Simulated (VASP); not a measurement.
Write the native input for VASP 6.6.1 that does the following.

```
Task                   : single point
Functional             : PBEsol
Potentials or basis    : VASP PAW PBE potentials, release 64 (Cs_sv)
Cutoff                 : 500 eV
k mesh                 : 12 × 12 × 12
Occupations            : gaussian, width 0.1 eV
Spin                   : no spin polarisation
Dipole correction      : no
Further INCAR settings : ALGO = Normal; EDIFF = 1e-06; NBANDS = 10
```

The structure of Cs lies in POSCAR:

```
Cs
1.0
   -3.0010801141      3.0010801141      3.0010801141
    3.0010801141     -3.0010801141      3.0010801141
    3.0010801141      3.0010801141     -3.0010801141
Cs
1
Direct
    0.0000000000      0.0000000000      0.0000000000
```

These files were run (other wordings do the same):

INCAR

```
SYSTEM = Cs
ALGO = Normal ; EDIFF = 1E-6
ENCUT = 500 ; GGA = PS
GGA_COMPAT = .FALSE. ; ISIF = 2
ISMEAR = 0 ; LASPH = .TRUE.
LCHARG = .TRUE. ; LELF = .TRUE.
LREAL = .FALSE. ; LVHAR = .TRUE.
LWAVE = .FALSE. ; NBANDS = 10
NELM = 120 ; PREC = Accurate
SIGMA = 0.1
```

KPOINTS

```
k-points
0
G
  12 12 12
  0 0 0
```

Potentials or basis: VASP PAW PBE potentials, release 64 (Cs_sv).

Command:

```sh
$ cat potpaw_PBE.64/Cs_sv/POTCAR > POTCAR
$ mpirun -np 1 vasp_std > vasp.out
```

Results of the run:

```
Pressure               : 0.0 GPa
Band gap on the k mesh : zero (an odd number of electrons rules out a gap without spin polarisation)
```

Caveat: the PAW data sets were made with another functional, which shifts forces and pressure a little; spin-orbit coupling is left out, which moves the levels of the heavy elements.

Wall time 100 s on 1 thread of Intel Xeon 8481C, on a shared host, peak memory 0.26 GiB.
